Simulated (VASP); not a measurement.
**Ge: single point with PBEsol**

The system is Ge.

```
Ge
1.0
     2.83780   -2.83780    0.00000
     0.00000    0.00000    5.67559
    -2.84369   -2.84369    0.00000
Ge
4
Cartesian
  -2.8437 -2.8437 0.0011
  -1.4218 -1.4218 1.4178
  -0.0029 -2.8407 2.8389
  1.4189 -1.4189 4.2556
```

- Program: VASP 6.6.1
- Task: single point
- Functional: PBEsol
- Potentials or basis: VASP PAW PBE potentials, release 64 (Ge_d)
- Cutoff: 410 eV
- k mesh: 6 × 4 × 6
- Occupations: fermi-dirac, width 0.05 eV
- Spin: no spin polarisation

| Property | Result |
| --- | --- |
| Pressure | -0.5 GPa |
| Band gap on the k mesh | 0.01 eV |

Stress tensor (GPa, compression positive):
```
-0.32 -0.09  0.00
-0.09 -0.32  0.00
 0.00  0.00 -0.72
```

Levels at points of the mesh, in eV from the valence-band top:
| k point | band 26 | band 27 | band 28 | band 29 | band 30 | band 31 |
| --- | --- | --- | --- | --- | --- | --- |
| (0.00, 0.00, 0.00) | -0.11 | -0.02 | 0.00 | 0.01 | 0.65 | 0.69 |
| (0.50, 0.00, 0.00) | -3.85 | -1.51 | -1.51 | 1.87 | 1.87 | 4.74 |
| (0.00, 0.50, 0.00) | -2.04 | -2.01 | -2.01 | 0.94 | 0.94 | 2.66 |
| (0.50, 0.50, 0.00) | -1.41 | -1.39 | -1.39 | 0.07 | 0.07 | 3.69 |
| (0.00, 0.00, 0.50) | -3.85 | -1.49 | -1.49 | 1.90 | 1.90 | 4.75 |
| (0.50, 0.00, 0.50) | -3.05 | -3.05 | -3.05 | 0.68 | 0.68 | 0.68 |
| (0.00, 0.50, 0.50) | -1.39 | -1.39 | -1.39 | 0.10 | 0.10 | 3.70 |
| (0.50, 0.50, 0.50) | -3.89 | -3.89 | -3.89 | 4.25 | 4.25 | 4.25 |

It took 97 s on 1 thread of AMD EPYC 7R13 (shared host), peak memory 0.19 GiB.

Caveat: the PAW data sets were made with another functional, which shifts forces and pressure a little.
